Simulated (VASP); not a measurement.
# Mg4H in VASP: relaxation of the atoms with PBEsol

Aim: the relaxation of the atoms of Mg4H with PBEsol.

Everything below comes from runs of VASP 6.6.1. Logs are shortened: lines on timing, memory, paths and dates and some standing lists are left out, and cuts for length are marked.

### Step 1. The cell of the first run

The cell holds a slab with vacuum, 5 atoms: a = 3.188 Å, b = 5.108 Å, c = 19.136 Å, α = 90.00°, β = 90.00°, γ = 90.00°.

### Step 2. Relaxation of the atoms, PBEsol

File INCAR:

```
ALGO = Normal
DIPOL = 0.5 0.5 0.335
EDIFF = 1E-6
EDIFFG = -0.025
ENCUT = 520
GGA = PS
IBRION = 2
IDIPOL = 3
ISIF = 2
ISMEAR = 0
LASPH = True
LCHARG = False
LDIPOL = True
LREAL = False
LWAVE = False
NELM = 100
NSW = 36
PREC = Accurate
SIGMA = 0.1
```

File KPOINTS:

```
k-points
0
Gamma
  8 5 1
```

File POSCAR:

```
Mg4H
1.0
    3.1881999939      0.0000000000      0.0000000000
    0.0000000000      5.1084658709      0.0000000000
    0.0000000000      0.0000000000     19.1358427726
Mg H
4 1
Selective dynamics
Direct
    0.0000000000      0.7500000000      0.2090318178  F F F
    0.5000000000      0.2500000000      0.2571276385  F F F
    0.5000000000      0.7500000000      0.3576109084  F F F
    0.0000000000      0.2500000000      0.3990335238  F F F
    0.5000000000      0.7500000000      0.4529160106  F F T
```

Potentials or basis: VASP PAW PBE potentials, release 64 (Mg, H).

On the command line:

```bash
$ cat potpaw_PBE.64/Mg/POTCAR potpaw_PBE.64/H/POTCAR > POTCAR
$ mpirun -np 1 vasp_std > vasp.out
```

OUTCAR:

```text
EDIFF = 1E-6
   EDIFFG = -0.025
   ENCUT = 520
   GGA = PS
   IBRION = 2
   ISIF = 2
   ISMEAR = 0
   LASPH = True
   LREAL = False
   NELM = 100
   NSW = 36
   PREC = Accurate

 ion  position               nearest neighbor table
   1  0.000  0.750  0.209-   2 3.15   2 3.15   2 3.15   2 3.15   3 3.26   3 3.26
   2  0.500  0.250  0.257-   1 3.15   1 3.15   1 3.15   1 3.15   4 3.15   4 3.15   3 3.20   3 3.20

   3  0.500  0.750  0.358-   5 1.82   4 3.11   4 3.11   4 3.11   4 3.11   2 3.20   2 3.20   1 3.26
                             1 3.26
   4  0.000  0.250  0.399-   3 3.11   3 3.11   3 3.11   3 3.11   2 3.15   2 3.15
   5  0.500  0.750  0.453-   3 1.82

  LATTYP: Found a simple orthorhombic cell.
 ALAT       =     3.1881999939
 B/A-ratio  =     1.6023040840
 C/A-ratio  =     6.0020835610

  Lattice vectors:

 A1 = (   3.1881999939,   0.0000000000,   0.0000000000)
 A2 = (   0.0000000000,   5.1084658709,   0.0000000000)
 A3 = (   0.0000000000,   0.0000000000,  19.1358427726)

Analysis of symmetry for initial positions (statically):
=====================================================================
 Subroutine PRICEL returns:
 Original cell was already a primitive cell.

 Routine SETGRP: Setting up the symmetry group for a
 simple orthorhombic supercell.

 Subroutine GETGRP returns: Found  4 space group operations
 (whereof  2 operations were pure point group operations)
 out of a pool of  8 trial point group operations.

The static configuration has the point symmetry C_1h.
 The point group associated with its full space group is C_2v.

Analysis of symmetry for dynamics (positions and initial velocities):
=====================================================================
 Subroutine PRICEL returns:
 Original cell was already a primitive cell.

 Routine SETGRP: Setting up the symmetry group for a
 simple orthorhombic supercell.

 Subroutine GETGRP returns: Found  4 space group operations
 (whereof  2 operations were pure point group operations)
 out of a pool of  8 trial point group operations.

The dynamic configuration has the point symmetry C_1h.
 The point group associated with its full space group is C_2v.

Analysis of constrained symmetry for selective dynamics:
=====================================================================
 Subroutine PRICEL returns:
 Original cell was already a primitive cell.

 Routine SETGRP: Setting up the symmetry group for a
 simple orthorhombic supercell.

 Subroutine GETGRP returns: Found  4 space group operations
 (whereof  2 operations were pure point group operations)
 out of a pool of  8 trial point group operations.

The constrained configuration has the point symmetry C_1h.
 The point group associated with its full space group is C_2v.

 Subroutine INISYM returns: Found  4 space group operations
 (whereof  2 operations are pure point group operations),
 and found     1 'primitive' translations

----------------------------------------------------------------------------------------

                                     Primitive cell

  volume of cell :     311.6619

  direct lattice vectors                    reciprocal lattice vectors
     3.188199994  0.000000000  0.000000000     0.313656609  0.000000000  0.000000000
     0.000000000  5.108465871  0.000000000     0.000000000  0.195753486  0.000000000
     0.000000000  0.000000000 19.135842773     0.000000000  0.000000000  0.052257954

  length of vectors
     3.188199994  5.108465871 19.135842773     0.313656609  0.195753486  0.052257954

  position of ions in fractional coordinates (direct lattice)
     0.000000000  0.750000000  0.209031818
     0.500000000  0.250000000  0.257127639
     0.500000000  0.750000000  0.357610908
     0.000000000  0.250000000  0.399033524
     0.500000000  0.750000000  0.452916011

  ion indices of the primitive-cell ions
   primitive index   ion index
                 1           1
                 2           2
                 3           3
                 4           4
                 5           5

[... 20 lines left out ...]

 Subroutine IBZKPT returns following result:
 ===========================================

 Found     15 irreducible k-points:

 Following reciprocal coordinates:
            Coordinates               Weight
  0.000000  0.000000  0.000000      1.000000
  0.125000  0.000000  0.000000      2.000000
  0.250000  0.000000  0.000000      2.000000
  0.375000  0.000000  0.000000      2.000000
  0.500000  0.000000  0.000000      1.000000
  0.000000  0.200000  0.000000      2.000000
  0.125000  0.200000  0.000000      4.000000
  0.250000  0.200000  0.000000      4.000000
  0.375000  0.200000  0.000000      4.000000
  0.500000  0.200000  0.000000      2.000000
  0.000000  0.400000  0.000000      2.000000
  0.125000  0.400000  0.000000      4.000000
  0.250000  0.400000  0.000000      4.000000
  0.375000  0.400000  0.000000      4.000000
  0.500000  0.400000  0.000000      2.000000
   k-points           NKPTS =     15   k-points in BZ     NKDIM =     15   number of bands    NBANDS=      8
   number of dos      NEDOS =    301   number of ions     NIONS =      5
   total plane-waves  NPLWV = 138240
   dimension x,y,z NGX =    24 NGY =   40 NGZ =  144
   dimension x,y,z NGXF=    48 NGYF=   80 NGZF=  288
   ions per type =               4   1
   NGX,Y,Z   is equivalent  to a cutoff of  12.51, 13.02, 12.51 a.u.
   NGXF,Y,Z  is equivalent  to a cutoff of  25.03, 26.03, 25.02 a.u.
 SYSTEM =  unknown system
   PREC   = accura    normal or accurate (medium, high low for compatibility)
   ISTART =      0    job   : 0-new  1-cont  2-samecut
   ICHARG =      2    charge: 1-file 2-atom 10-const
   ISPIN  =      1    spin polarized calculation?
   LNONCOLLINEAR =      F non collinear calculations
   LSORBIT =      F    spin-orbit coupling
   LASPH  =      T    aspherical Exc in radial PAW
   ENCUT  =  520.0 eV  38.22 Ry    6.18 a.u.   5.93  9.50 35.58*2*pi/ulx,y,z
   NELM   =    100;   NELMIN=  2; NELMDL= -5     # of ELM steps
   EDIFF  = 0.1E-05   stopping-criterion for ELM
   LREAL  =      F    real-space projection
   EDIFFG = -.3E-01   stopping-criterion for IOM
   NSW    =     36    number of steps for IOM
   IBRION =      2    ionic relax: 0-MD 1-quasi-New 2-CG
   NFREE  =      1    steps in history (QN), initial steepest desc. (CG)
   ISIF   =      2    stress and relaxation
   ISYM   =      2    0-nonsym 1-usesym 2-fastsym
   POTIM  = 0.5000    time-step for ionic-motion
   TEBEG  =    0.0;   TEEND  =   0.0 temperature during run
   PSTRESS=    0.0 pullay stress
   NELECT =       9.0000    total number of electrons
   NUPDOWN=      -1.0000    fix difference up-down
   EMIN   =  10.00;   EMAX   =-10.00  energy-range for DOS
   EFERMI =   0.00;   METHOD = LEGACY
   ISMEAR =     0;   SIGMA  =   0.10  broadening in eV -4-tet -1-fermi 0-gaus
   EFERMI_NEDOS =   21; number of points for ismear=-14 and -15
   IALGO  =     38    algorithm
   IMIX   =      4    mixing-type and parameters
     AMIX     =   0.40;   BMIX     =  1.00
     AMIX_MAG =   1.60;   BMIX_MAG =  1.00
  volume/ion in A,a.u.               =      62.33       420.64
  Fermi-wavevector in a.u.,A,eV,Ry     =   0.502259  0.949132  3.432262  0.252264
  Thomas-Fermi vector in A             =   1.511186
   LORBIT       =      0    0 simple, 1 ext, 2 COOP (PROOUT), +10 PAW based schemes
   GGA     = PS    functional components
   LHFCALC =     F    Hartree Fock is set to
   AEXX    =    0.0000 exact exchange contribution
   IVDW    =     0    specifies the selected vdW correction
   LEPSILON=     F    determine dielectric tensor
   LRPA    =     F    only Hartree local field effects (RPA)
 conjugate gradient relaxation of ions
 non-spin polarized calculation
 Gauss-broadening in eV      SIGMA  =   0.10
  energy-cutoff  :      520.00
  volume of cell :      311.66
 maximum number of plane-waves:      8432
 NGX is ok and might be reduce to    24

--------------------------------------- Ionic step        1  -------------------------------------------

 number of electron       9.0000000 magnetization

 Free energy of the ion-electron system (eV)
  ---------------------------------------------------
  ext. energy  EPLUGINS =         0.00000000
  ---------------------------------------------------
  free energy    TOTEN  =        -8.10931631 eV

  energy without entropy =       -8.09338692  energy(sigma->0) =       -8.10135162

------------------------ aborting loop because EDIFF is reached ----------------------------------------

  FORCE on cell =-STRESS in cart. coord.  units (eV):
  Direction    XX          YY          ZZ          XY          YZ          ZX
  --------------------------------------------------------------------------------------
  -------------------------------------------------------------------------------------
  Total       -0.9853749     -1.3230426     -0.6033749      0.0000000      0.0000000      0.0000000
  in kB       -5.0655715     -6.8014385     -3.1018028      0.0000000      0.0000000      0.0000000
  external PRESSURE =      -4.9896043 kB  Pullay stress =       0.0000000 kB
[... 65 lines left out ...]
--------------------------------------- Ionic step        3  -------------------------------------------

 number of electron       9.0000000 magnetization

 dipolmoment           0.000000      0.000000      0.054168 electrons x Angstroem

 Free energy of the ion-electron system (eV)
  ---------------------------------------------------
  ext. energy  EPLUGINS =         0.00000000
  ---------------------------------------------------
  free energy    TOTEN  =        -8.10984626 eV

  energy without entropy =       -8.09399738  energy(sigma->0) =       -8.10192182

 E-fermi :  -2.0425     XC(G=0):  -3.4750

 val. band max:       -2.1496475712   @ k =   0.1250   0.0000   0.0000
 cond. band min:      -1.9951239989   @ k =   0.5000   0.2000   0.0000
 fundamental gap:      0.1545235722
 Fermi energy:        -2.0424663543

 k-point     1 :       0.0000    0.0000    0.0000
  band No.  band energies     occupation
      1      -8.2794      2.00000
      2      -6.5023      2.00000
      3      -4.1205      2.00000
      4      -2.8374      2.00000
      5      -2.3671      2.00000
      6      -1.2386      0.00000
      7      -0.8640      0.00000
      8      -0.2890      0.00000
[... 144 lines left out ...]
 k-point    15 :       0.5000    0.4000    0.0000
  band No.  band energies     occupation
      1      -4.5312      2.00000
      2      -3.5772      2.00000
      3      -3.3422      2.00000
      4      -2.7583      2.00000
      5      -2.4937      2.00000
      6      -1.2816      0.00000
      7      -0.7955      0.00000
      8      -0.2141      0.00000

------------------------ aborting loop because EDIFF is reached ----------------------------------------

 vacuum level on the upper side and lower side of the slab       (xc-potential included)         0.285        -0.300

  FORCE on cell =-STRESS in cart. coord.  units (eV):
  Direction    XX          YY          ZZ          XY          YZ          ZX
  --------------------------------------------------------------------------------------
  -------------------------------------------------------------------------------------
  Total       -0.9901992     -1.3120081     -0.4522617      0.0000000      0.0000000      0.0000000
  in kB       -5.0903717     -6.7447129     -2.3249667      0.0000000      0.0000000      0.0000000
  external PRESSURE =      -4.7200171 kB  Pullay stress =       0.0000000 kB
[... 20 lines left out ...]
  FREE ENERGIE OF THE ION-ELECTRON SYSTEM (eV)
  ---------------------------------------------------
  free  energy   TOTEN  =        -8.1098462615 eV

  energy  without entropy=       -8.0939973807  energy(sigma->0) =       -8.10192182

 reached required accuracy - stopping structural energy minimisation

 vacuum level on the upper side and lower side of the slab         2.319         1.718
```

It took 85 s on 1 thread of Intel Xeon Platinum 8259CL at 2.50GHz (Skylake/Cascade Lake), shared host; peak memory 0.39 GiB.

What came out:

```
Free energy               : -8.1098 eV
Energy gained by relaxing : 0.1 meV/atom
Ionic steps               : 3
Band gap on the k mesh    : zero (an odd number of electrons rules out a gap without spin polarisation)
```

Step by step:
| step | energy change (eV) | largest force on free atoms (eV/Å) | pressure (GPa) |
| --- | --- | --- | --- |
| 1 | 0.0000 | 0.0785 | -0.50 |
| 2 | -0.0003 | 0.0573 | -0.49 |
| 3 | -0.0005 | 0.0029 | -0.47 |

Final structure:
```cif
data_structure
_symmetry_space_group_name_H-M 'P 1'
_symmetry_Int_Tables_number 1
_cell_length_a 3.1882
_cell_length_b 5.1085
_cell_length_c 19.1358
_cell_angle_alpha 90.000
_cell_angle_beta 90.000
_cell_angle_gamma 90.000
_cell_volume 311.66
loop_
_atom_site_label
_atom_site_type_symbol
_atom_site_fract_x
_atom_site_fract_y
_atom_site_fract_z
_atom_site_occupancy
Mg1 Mg 0.00000 0.75000 0.20903 1
Mg2 Mg 0.50000 0.25000 0.25713 1
Mg3 Mg 0.50000 0.75000 0.35761 1
Mg4 Mg 0.00000 0.25000 0.39903 1
H1 H 0.50000 0.75000 0.45218 1
```

Levels at points of the mesh, in eV from the Fermi level:
```tsv
k point	band 2	band 3	band 4	band 5	band 6	band 7	band 8
(0.00, 0.00, 0.00)	-4.46	-2.08	-0.79	-0.32	0.80	1.18	1.75
(0.50, 0.00, 0.00)	-2.41	-1.66	-0.16	0.49	2.45	2.51	2.75
```

Caveat: the PAW data sets were made with another functional, which shifts forces and pressure a little.

The gap in the log of VASP goes by the Fermi energy; the results here count the filled bands.